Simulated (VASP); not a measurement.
**MoS2: relaxation of the atoms with PBE**

System: MoS2, a slab with vacuum.

```
CELL_PARAMETERS angstrom
3.18402 -0.01592 0.00000
-1.60579 2.76540 0.00000
0.00000 0.00000 28.38732
ATOMIC_POSITIONS crystal
Mo 0.33333 0.66667 0.22816
Mo 0.33333 0.66667 0.77184
Mo 0.66667 0.33333 0.00000
S 0.66667 0.33333 0.17349
S 0.66667 0.33333 0.71719
S 0.33333 0.66667 0.94533
S 0.66667 0.33333 0.28281
S 0.66667 0.33333 0.82651
S 0.33333 0.66667 0.05467
```

| Item | Value |
| --- | --- |
| Program | VASP 6.6.1 |
| Task | relaxation of the atoms |
| Functional | PBE |
| Potentials or basis | VASP PAW PBE potentials, release 64 (Mo_sv, S) |
| Cutoff | 520 eV |
| k mesh | 7 × 7 × 1 |
| Occupations | fermi-dirac, width 0.05 eV |
| Spin | no spin polarisation |
| Dipole correction | no |
| Further INCAR settings | ALGO = Normal; EDIFF = 1e-06; IBRION = 2; EDIFFG = -0.01; NSW = 60 |

The energy gained by relaxing is 4.0 meV/atom. The ionic steps are 36, the largest force after relaxing is 0.009 eV/Å and the band gap on the k mesh is 1.69 eV (least direct gap 2.10 eV).

Forces on the atoms (eV/Å):
```
Mo  -0.004 -0.001  0.006
Mo  -0.004 -0.001 -0.006
Mo   0.004  0.001  0.000
S    0.002  0.001  0.002
S    0.002  0.001  0.005
S   -0.002 -0.001  0.008
S    0.002  0.001 -0.005
S    0.002  0.001 -0.002
S   -0.002 -0.001 -0.008
```

Step by step:
```
step  energy change (eV)  largest force (eV/Å)  pressure (GPa)
   1              0.0000                0.2067            0.80
   2             -0.0049                0.0461            0.28
   3             -0.0049                0.0495            0.26
   4             -0.0051                0.0342            0.22
   5             -0.0051                0.0312            0.22
   6             -0.0053                0.0279            0.22
   7             -0.0054                0.0905            0.21
   8             -0.0055                0.0916            0.21
   9             -0.0056                0.0903            0.21
  10             -0.0058                0.0868            0.21
  11             -0.0062                0.0830            0.21
  12             -0.0070                0.0754            0.21
  13             -0.0086                0.0555            0.21
  14             -0.0114                0.0231            0.22
  15             -0.0160                0.0595            0.23
  16             -0.0213                0.1986            0.25
  17             -0.0197                0.4947            0.36
  18             -0.0223                0.3512            0.30
  19             -0.0225                0.3479            0.30
  20             -0.0231                0.3348            0.30
  21             -0.0243                0.3112            0.29
  22             -0.0264                0.2617            0.28
  23             -0.0298                0.1692            0.24
  24             -0.0331                0.1164            0.19
  25             -0.0333                0.1865            0.17
  26             -0.0333                0.1579            0.18
  27             -0.0343                0.1085            0.14
  28             -0.0352                0.0353            0.05
  29             -0.0352                0.0397            0.04
  30             -0.0352                0.0425            0.04
  31             -0.0354                0.0294            0.02
  32             -0.0354                0.0234            0.00
  33             -0.0355                0.0300           -0.03
  34             -0.0355                0.0182           -0.02
  35             -0.0355                0.0186           -0.02
  36             -0.0356                0.0085           -0.01
```

Final structure:
```yaml
crystal:
  lattice:
    - [3.18402, -0.01592, 0.00000]
    - [-1.60579, 2.76540, 0.00000]
    - [0.00000, 0.00000, 28.38732]
  atoms:
    - { symbol: Mo, position: [0.33213, 0.66663, 0.25330] }
    - { symbol: Mo, position: [0.33213, 0.66663, 0.74670] }
    - { symbol: Mo, position: [0.66979, 0.33344, 0.00000] }
    - { symbol: S, position: [0.66440, 0.33325, 0.19827] }
    - { symbol: S, position: [0.66441, 0.33325, 0.69166] }
    - { symbol: S, position: [0.33750, 0.66682, 0.94495] }
    - { symbol: S, position: [0.66441, 0.33325, 0.30834] }
    - { symbol: S, position: [0.66440, 0.33325, 0.80173] }
    - { symbol: S, position: [0.33750, 0.66682, 0.05505] }
```

Levels at points of the mesh, in eV from the valence-band top:
| k point | band 35 | band 36 | band 37 | band 38 | band 39 | band 40 | band 41 | band 42 | band 43 | band 44 |
| --- | --- | --- | --- | --- | --- | --- | --- | --- | --- | --- |
| (0.00, 0.00, 0.00) | -1.66 | -1.65 | -0.34 | -0.16 | 0.00 | 2.54 | 2.54 | 2.54 | 2.59 | 2.60 |

Run time: 27 min on 4 MPI ranks on Intel(R) Xeon(R) Platinum 8259CL CPU @ 2.50GHz (Skylake/Cascade Lake), on a shared host, peak memory 0.5 GiB a rank.

Caveat: there is no dipole correction, which matters where the two faces differ.
